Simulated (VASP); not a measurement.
# Cu in VASP: further runs

Runs on Cu. Level: PBE. Tasks: single point.

Program: VASP 6.6.1. These are calculated values, not measurements. Logs are shortened: lines on timing, memory, paths and dates and some standing lists are left out, and cuts for length are marked.

## (1) The cell of the first run

The cell holds a slab with vacuum, 9 atoms: a = 2.510 Å, b = 2.510 Å, c = 29.200 Å, α = 90.00°, β = 90.00°, γ = 90.00°.

## (2) Single point, PBE

Input file INCAR:

```
SYSTEM = Cu
PREC = Accurate
ENCUT = 520
EDIFF = 1E-6
ISMEAR = 0
SIGMA = 0.1
LREAL = .FALSE.
LASPH = .TRUE.
NELM = 60
ALGO = Normal
ISIF = 2
LWAVE = .FALSE.
LCHARG = .FALSE.
LDIPOL = .TRUE.
IDIPOL = 3
DIPOL = 0.5 0.5 0.500
GGA = PE
NBANDS = 60
```

Input file KPOINTS:

```
Automatic mesh
0
G
  16 16 1
  0 0 0
```

Input file POSCAR:

```
Cu
1.0
    2.5102290732      0.0000000000      0.0000000000
    0.0000000000      2.5102290732      0.0000000000
    0.0000000000      0.0000000000     29.2000000000
Cu
9
Direct
    0.0000000000      0.0000000000      0.2453047964
    0.5000000000      0.5000000000      0.3076114286
    0.0000000000      0.0000000000      0.3717845105
    0.5000000000      0.5000000000      0.4359173823
    0.0000000000      0.0000000000      0.4999999988
    0.5000000000      0.5000000000      0.5640826158
    0.0000000000      0.0000000000      0.6282154885
    0.5000000000      0.5000000000      0.6923885724
    0.0000000000      0.0000000000      0.7546952068
```

Potentials or basis: VASP PAW PBE potentials, release 64 (Cu).

The run is started by

```sh
> cat potpaw_PBE.64/Cu/POTCAR > POTCAR
> mpirun -np 1 vasp_std > vasp.out
```

OUTCAR:

```text
SYSTEM = Cu
   PREC = Accurate
   ENCUT = 520
   EDIFF = 1E-6
   ISMEAR = 0
   LREAL = .FALSE.
   LASPH = .TRUE.
   NELM = 60
   ISIF = 2
   GGA = PE

 ion  position               nearest neighbor table
   1  0.000  0.000  0.245-   2 2.54   2 2.54   2 2.54   2 2.54
   2  0.500  0.500  0.308-   1 2.54   1 2.54   1 2.54   1 2.54   3 2.58   3 2.58   3 2.58   3 2.58

   3  0.000  0.000  0.372-   4 2.58   4 2.58   4 2.58   4 2.58   2 2.58   2 2.58   2 2.58   2 2.58

   4  0.500  0.500  0.436-   5 2.58   5 2.58   5 2.58   5 2.58   3 2.58   3 2.58   3 2.58   3 2.58

   5  0.000  0.000  0.500-   4 2.58   4 2.58   4 2.58   4 2.58   6 2.58   6 2.58   6 2.58   6 2.58

   6  0.500  0.500  0.564-   5 2.58   5 2.58   5 2.58   5 2.58   7 2.58   7 2.58   7 2.58   7 2.58

   7  0.000  0.000  0.628-   6 2.58   6 2.58   6 2.58   6 2.58   8 2.58   8 2.58   8 2.58   8 2.58

   8  0.500  0.500  0.692-   9 2.54   9 2.54   9 2.54   9 2.54   7 2.58   7 2.58   7 2.58   7 2.58

   9  0.000  0.000  0.755-   8 2.54   8 2.54   8 2.54   8 2.54

  LATTYP: Found a simple tetragonal cell.
 ALAT       =     2.5102290732
 C/A-ratio  =    11.6324045131

  Lattice vectors:

 A1 = (   2.5102290732,   0.0000000000,   0.0000000000)
 A2 = (   0.0000000000,   2.5102290732,   0.0000000000)
 A3 = (   0.0000000000,   0.0000000000,  29.2000000000)

Analysis of symmetry for initial positions (statically):
=====================================================================
 Subroutine PRICEL returns:
 Original cell was already a primitive cell.

 Routine SETGRP: Setting up the symmetry group for a
 simple tetragonal supercell.

 Subroutine GETGRP returns: Found 16 space group operations
 (whereof 16 operations were pure point group operations)
 out of a pool of 16 trial point group operations.

The static configuration has the point symmetry D_4h.

Analysis of symmetry for dynamics (positions and initial velocities):
=====================================================================
 Subroutine PRICEL returns:
 Original cell was already a primitive cell.

 Routine SETGRP: Setting up the symmetry group for a
 simple tetragonal supercell.

 Subroutine GETGRP returns: Found 16 space group operations
 (whereof 16 operations were pure point group operations)
 out of a pool of 16 trial point group operations.

The dynamic configuration has the point symmetry D_4h.

 Subroutine INISYM returns: Found 16 space group operations
 (whereof 16 operations are pure point group operations),
 and found     1 'primitive' translations

----------------------------------------------------------------------------------------

                                     Primitive cell

  volume of cell :     183.9965

  direct lattice vectors                    reciprocal lattice vectors
     2.510229073  0.000000000  0.000000000     0.398370018  0.000000000  0.000000000
     0.000000000  2.510229073  0.000000000     0.000000000  0.398370018  0.000000000
     0.000000000  0.000000000 29.200000000     0.000000000  0.000000000  0.034246575

  length of vectors
     2.510229073  2.510229073 29.200000000     0.398370018  0.398370018  0.034246575

  position of ions in fractional coordinates (direct lattice)
     0.000000000  0.000000000  0.245304796
     0.500000000  0.500000000  0.307611429
     0.000000000  0.000000000  0.371784510
     0.500000000  0.500000000  0.435917382
     0.000000000  0.000000000  0.499999999
     0.500000000  0.500000000  0.564082616
     0.000000000  0.000000000  0.628215488
     0.500000000  0.500000000  0.692388572
     0.000000000  0.000000000  0.754695207

  ion indices of the primitive-cell ions
   primitive index   ion index
                 1           1
                 2           2
                 3           3
                 4           4
                 5           5
                 6           6
                 7           7
                 8           8
                 9           9

----------------------------------------------------------------------------------------

 KPOINTS: Automatic mesh

Automatic generation of k-mesh.
 Grid dimensions read from file:
 generate k-points for:   16   16    1

 Generating k-lattice:

  Cartesian coordinates                     Fractional coordinates (reciprocal lattice)
     0.024898126  0.000000000  0.000000000     0.062500000  0.000000000  0.000000000
     0.000000000  0.024898126  0.000000000     0.000000000  0.062500000  0.000000000
     0.000000000  0.000000000  0.034246575     0.000000000  0.000000000  1.000000000

  Length of vectors
     0.024898126  0.024898126  0.034246575

  Shift w.r.t. Gamma in fractional coordinates (k-lattice)
     0.000000000  0.000000000  0.000000000

 Subroutine IBZKPT returns following result:
 ===========================================

 Found     45 irreducible k-points:

 Following reciprocal coordinates:
            Coordinates               Weight
  0.000000  0.000000  0.000000      1.000000
  0.062500  0.000000  0.000000      4.000000
  0.125000  0.000000  0.000000      4.000000
  0.187500  0.000000  0.000000      4.000000
  0.250000  0.000000  0.000000      4.000000
  0.312500  0.000000  0.000000      4.000000
[... 16 lines left out ...]
  0.437500  0.125000  0.000000      8.000000
  0.500000  0.125000  0.000000      4.000000
 [... further k-points ...]
   k-points           NKPTS =     45   k-points in BZ     NKDIM =     45   number of bands    NBANDS=     60
   number of dos      NEDOS =    301   number of ions     NIONS =      9
   total plane-waves  NPLWV =  89600
   dimension x,y,z NGX =    20 NGY =   20 NGZ =  224
   dimension x,y,z NGXF=    40 NGYF=   40 NGZF=  448
   ions per type =               9
   NGX,Y,Z   is equivalent  to a cutoff of  13.25, 13.25, 12.75 a.u.
   NGXF,Y,Z  is equivalent  to a cutoff of  26.49, 26.49, 25.51 a.u.
 SYSTEM =  Cu
   PREC   = accura    normal or accurate (medium, high low for compatibility)
   ISTART =      0    job   : 0-new  1-cont  2-samecut
   ICHARG =      2    charge: 1-file 2-atom 10-const
   ISPIN  =      1    spin polarized calculation?
   LNONCOLLINEAR =      F non collinear calculations
   LSORBIT =      F    spin-orbit coupling
   LASPH  =      T    aspherical Exc in radial PAW
   ENCUT  =  520.0 eV  38.22 Ry    6.18 a.u.   4.67  4.67 54.29*2*pi/ulx,y,z
   NELM   =     60;   NELMIN=  2; NELMDL= -5     # of ELM steps
   EDIFF  = 0.1E-05   stopping-criterion for ELM
   LREAL  =      F    real-space projection
   EDIFFG = 0.1E-04   stopping-criterion for IOM
   NSW    =      0    number of steps for IOM
   IBRION =     -1    ionic relax: 0-MD 1-quasi-New 2-CG
   NFREE  =      0    steps in history (QN), initial steepest desc. (CG)
   ISIF   =      2    stress and relaxation
   ISYM   =      2    0-nonsym 1-usesym 2-fastsym
   POTIM  = 0.5000    time-step for ionic-motion
   TEBEG  =    0.0;   TEEND  =   0.0 temperature during run
   PSTRESS=    0.0 pullay stress
   NELECT =      99.0000    total number of electrons
   NUPDOWN=      -1.0000    fix difference up-down
   EMIN   =  10.00;   EMAX   =-10.00  energy-range for DOS
   EFERMI =   0.00;   METHOD = LEGACY
   ISMEAR =     0;   SIGMA  =   0.10  broadening in eV -4-tet -1-fermi 0-gaus
   EFERMI_NEDOS =   21; number of points for ismear=-14 and -15
   IALGO  =     38    algorithm
   IMIX   =      4    mixing-type and parameters
     AMIX     =   0.40;   BMIX     =  1.00
     AMIX_MAG =   1.60;   BMIX_MAG =  1.00
  volume/ion in A,a.u.               =      20.44       137.96
  Fermi-wavevector in a.u.,A,eV,Ry     =   1.331527  2.516222 24.122649  1.772965
  Thomas-Fermi vector in A             =   2.460531
   LORBIT       =      0    0 simple, 1 ext, 2 COOP (PROOUT), +10 PAW based schemes
   GGA     = PE    functional components
   LHFCALC =     F    Hartree Fock is set to
   AEXX    =    0.0000 exact exchange contribution
   IVDW    =     0    specifies the selected vdW correction
   LEPSILON=     F    determine dielectric tensor
   LRPA    =     F    only Hartree local field effects (RPA)
 non-spin polarized calculation
 Gauss-broadening in eV      SIGMA  =   0.10
  energy-cutoff  :      520.00
  volume of cell :      184.00
 maximum number of plane-waves:      5029
 NGX is ok and might be reduce to    20

 dipolmoment           0.000000      0.000000      0.000000 electrons x Angstroem

 number of electron      99.0000044 magnetization

 dipolmoment           0.000000      0.000000     -0.000000 electrons x Angstroem

 Free energy of the ion-electron system (eV)
  ---------------------------------------------------
  ext. energy  EPLUGINS =         0.00000000
  ---------------------------------------------------
  free energy    TOTEN  =       -32.35680352 eV

  energy without entropy =      -32.33997202  energy(sigma->0) =      -32.34838777

 E-fermi :   2.5091     XC(G=0):  -7.9750

 val. band max:        2.5033522716   @ k =   0.5000   0.1250   0.0000
 cond. band min:       2.5156048777   @ k =   0.5000   0.0000   0.0000
 fundamental gap:      0.0122526062
 Fermi energy:         2.5090528197

 k-point     1 :       0.0000    0.0000    0.0000
  band No.  band energies     occupation
      1      -6.7513      2.00000
      2      -6.3991      2.00000
      3      -5.8065      2.00000
      4      -4.9880      2.00000
      5      -4.0368      2.00000
      6      -3.1441      2.00000
[... 52 lines left out ...]
     59       9.6775      0.00000
     60       9.7180      0.00000

 k-point     2 :       0.0625    0.0000    0.0000
  band No.  band energies     occupation
      1      -6.6533      2.00000
      2      -6.3026      2.00000
      3      -5.7128      2.00000
      4      -4.8988      2.00000
      5      -3.9542      2.00000
      6      -3.0701      2.00000
[... 52 lines left out ...]
     59       9.7610      0.00000
     60       9.7783      0.00000

 k-point     3 :       0.1250    0.0000    0.0000
  band No.  band energies     occupation
      1      -6.3620      2.00000
      2      -6.0165      2.00000
      3      -5.4364      2.00000
      4      -4.6381      2.00000
      5      -3.7171      2.00000
      6      -2.8637      2.00000
[... 1312 lines left out ...]
     59       8.0095      0.00000
     60       8.5490      0.00000

 k-point    24 :       0.5000    0.1250    0.0000
  band No.  band energies     occupation
      1      -2.3314      2.00000
      2      -2.3295      2.00000
      3      -2.2586      2.00000
      4      -2.2428      2.00000
      5      -2.1420      2.00000
      6      -2.1007      2.00000
[... 52 lines left out ...]
     59       7.8566      0.00000
     60       8.4330      0.00000

 [... further k-points ...]

------------------------ aborting loop because EDIFF is reached ----------------------------------------

 vacuum level on the upper side and lower side of the slab       (xc-potential included)        -0.208        -0.208

  FORCE on cell =-STRESS in cart. coord.  units (eV):
  Direction    XX          YY          ZZ          XY          YZ          ZX
  --------------------------------------------------------------------------------------
  -------------------------------------------------------------------------------------
  Total        1.4407004      1.4407004      0.2651983      0.0000000      0.0000000     -0.0000000
  in kB       12.5451161     12.5451161      2.3092546      0.0000000      0.0000000     -0.0000000
  external PRESSURE =       9.1331623 kB  Pullay stress =       0.0000000 kB

 VOLUME and BASIS-vectors are now :
 -----------------------------------------------------------------------------
  energy-cutoff  :      520.00
  volume of cell :      184.00
      direct lattice vectors                 reciprocal lattice vectors
     2.510229073  0.000000000  0.000000000     0.398370018  0.000000000  0.000000000
     0.000000000  2.510229073  0.000000000     0.000000000  0.398370018  0.000000000
     0.000000000  0.000000000 29.200000000     0.000000000  0.000000000  0.034246575

 POSITION                                       TOTAL-FORCE (eV/Angst)
 -----------------------------------------------------------------------------------
      0.00000      0.00000      7.16290        -0.000000      0.000000     -0.026588
      1.25511      1.25511      8.98225         0.000000     -0.000000      0.001158
      0.00000      0.00000     10.85611         0.000000      0.000000      0.001733
      1.25511      1.25511     12.72879        -0.000000      0.000000      0.001027
      0.00000      0.00000     14.60000         0.000000      0.000000      0.000000
      1.25511      1.25511     16.47121         0.000000     -0.000000     -0.001027
      0.00000      0.00000     18.34389        -0.000000      0.000000     -0.001733
      1.25511      1.25511     20.21775        -0.000000      0.000000     -0.001158
      0.00000      0.00000     22.03710         0.000000      0.000000      0.026588
 -----------------------------------------------------------------------------------
    total drift:                               -0.000000      0.000000      0.000001

  FREE ENERGIE OF THE ION-ELECTRON SYSTEM (eV)
  ---------------------------------------------------
  free  energy   TOTEN  =       -32.3568035157 eV

  energy  without entropy=      -32.3399720198  energy(sigma->0) =      -32.34838777

 vacuum level on the upper side and lower side of the slab         6.901         6.901
```

Wall time 24 min (1 thread of Intel Xeon 8259CL, shared host); peak memory 0.5 GiB.

What came out:

```
Free energy            : -32.3568 eV
Largest force          : 0.027 eV/Å
Band gap on the k mesh : zero (an odd number of electrons rules out a gap without spin polarisation)
```

Forces on the atoms (eV/Å):
```
Cu   0.000  0.000 -0.027
Cu   0.000  0.000  0.001
Cu   0.000  0.000  0.002
Cu   0.000  0.000  0.001
Cu   0.000  0.000  0.000
Cu   0.000  0.000 -0.001
Cu   0.000  0.000 -0.002
Cu   0.000  0.000 -0.001
Cu   0.000  0.000  0.027
```

## (3) Single point, PBE

This run uses another cell than the first one.

Input file INCAR:

```
SYSTEM = Cu
PREC     = Accurate       ! precision mode
ENCUT    = 520            ! plane-wave cutoff, eV
EDIFF    = 1E-6           ! SCF threshold, eV
ISMEAR   = 0              ! smearing method
SIGMA    = 0.1            ! smearing width, eV
LREAL    = .FALSE.        ! projectors in reciprocal space
LASPH    = .TRUE.         ! aspherical terms in the spheres
NELM     = 80             ! most SCF steps
ALGO     = Normal         ! electronic algorithm
ISIF     = 2              ! what is computed and relaxed
LWAVE    = .FALSE.        ! write WAVECAR
LCHARG   = .FALSE.        ! write CHGCAR
LDIPOL   = .TRUE.       
IDIPOL   = 3            
DIPOL    = 0.5 0.5 0.500
GGA      = PE             ! functional
NBANDS   = 60             ! bands
```

KPOINTS is that of step 2.

Input file POSCAR:

```
Cu
1.0
    2.6445793616      0.0000000000      0.0000000000
    0.0000000000      2.6445793616      0.0000000000
    0.0000000000      0.0000000000     29.9600000000
Cu
9
Direct
    0.0000000000      0.0000000000      0.2702511252
    0.5000000000      0.5000000000      0.3260633158
    0.0000000000      0.0000000000      0.3843541773
    0.5000000000      0.5000000000      0.4422341977
    0.0000000000      0.0000000000      0.5000000091
    0.5000000000      0.5000000000      0.5577658179
    0.0000000000      0.0000000000      0.6156458290
    0.5000000000      0.5000000000      0.6739366774
    0.0000000000      0.0000000000      0.7297488505
```

Potentials or basis: VASP PAW PBE potentials, release 64 (Cu).

The run is started by

```sh
> cat potpaw_PBE.64/Cu/POTCAR > POTCAR
> mpirun -np 1 vasp_std > vasp.out
```

Run time: 27 min. Hardware: 1 thread of Intel Xeon 8259CL, shared host; peak memory 0.53 GiB.

It converged, with:

| Quantity | Value |
| --- | --- |
| Free energy | -32.2487 eV |
| Largest force | 0.028 eV/Å |
| Band gap on the k mesh | zero (an odd number of electrons rules out a gap without spin polarisation) |

Forces in eV/Å, atoms in the order of the input:
```
Cu   0.000  0.000 -0.028
Cu   0.000  0.000  0.004
Cu   0.000  0.000 -0.001
Cu   0.000  0.000  0.001
Cu   0.000  0.000  0.000
Cu   0.000  0.000 -0.001
Cu   0.000  0.000  0.001
Cu   0.000  0.000 -0.004
Cu   0.000  0.000  0.028
```

Levels at points of the mesh, in eV from the Fermi level:
```tsv
k point	band 47	band 48	band 49	band 50	band 51	band 52	band 53	band 54
(0.00, 0.00, 0.00)	-1.53	-1.51	-1.51	-1.48	-1.48	-1.21	0.09	1.33
(0.50, 0.00, 0.00)	-0.74	-0.64	-0.61	-0.60	-0.46	-0.46	-0.14	-0.14
(0.50, 0.50, 0.00)	1.31	2.12	2.12	3.19	3.19	4.49	4.49	5.97
```

(Continued in part 2 of 2.)

The gap in the log of VASP goes by the Fermi energy; the results here count the filled bands.